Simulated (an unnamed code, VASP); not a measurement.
Two plane-wave programs on HfW2

```
Hf W
1.0
     0.00000    3.79550    3.79550
     3.79550    0.00000    3.79550
     3.79550    3.79550    0.00000
Hf W
2 4
Direct
  0.50000 0.50000 0.50000
  0.75000 0.75000 0.75000
  0.12500 0.12500 0.12500
  0.62500 0.12500 0.12500
  0.12500 0.12500 0.62500
  0.12500 0.62500 0.12500
```

Alike in both runs: task relaxation of cell and atoms; functional PBEsol; k mesh 8 × 8 × 8; occupations gaussian, width 0.1 eV; no spin polarisation.

```csv
,VASP,unnamed code
version,VASP 6.6.1,unnamed code
potentials or method,"VASP PAW PBE potentials, release 64 (Hf_pv, W_sv)","scalar-relativistic, plane waves, PAW"
plane-wave cutoff (eV),600,420
valence electrons in the cell,76,108
```

The unnamed code gave:

| Quantity | Value |
| --- | --- |
| gap on the k mesh at the Fermi level, each at its own relaxed structure (eV) | none |
| relaxed volume (Å³/atom) | 17.87 |
| relaxed length of the cell vector where the two differ most in proportion (Å) | 5.333 |

Task: What did VASP give for the same quantities?

Result: gap on the k mesh at the Fermi level, each at its own relaxed structure (eV): none; relaxed volume (Å³/atom): 17.88; relaxed length of the cell vector where the two differ most in proportion (Å): 5.333.

VASP's potentials were made for PBE, not for PBEsol. A gap of «none» marks a metal or a gap that the smearing closes. VASP's potentials hold 76 valence electrons a cell and the unnamed code's 108, so a difference there can come from the potentials and not from the codes.

Spin-orbit coupling is off throughout.

Run times:

- unnamed code: 86 s of wall time on 1 thread of an Arm Neoverse V1, started by `dft run input.yaml --threads 1 --pin off --max-ram 2560MiB --backend cpu --events-out ev --progress --plain --runs-dir out`.

Each run was timed once on a host shared with other jobs, which can slow it. The unnamed code's time covers its whole relaxation, of 5 steps. The unnamed code was a development build.
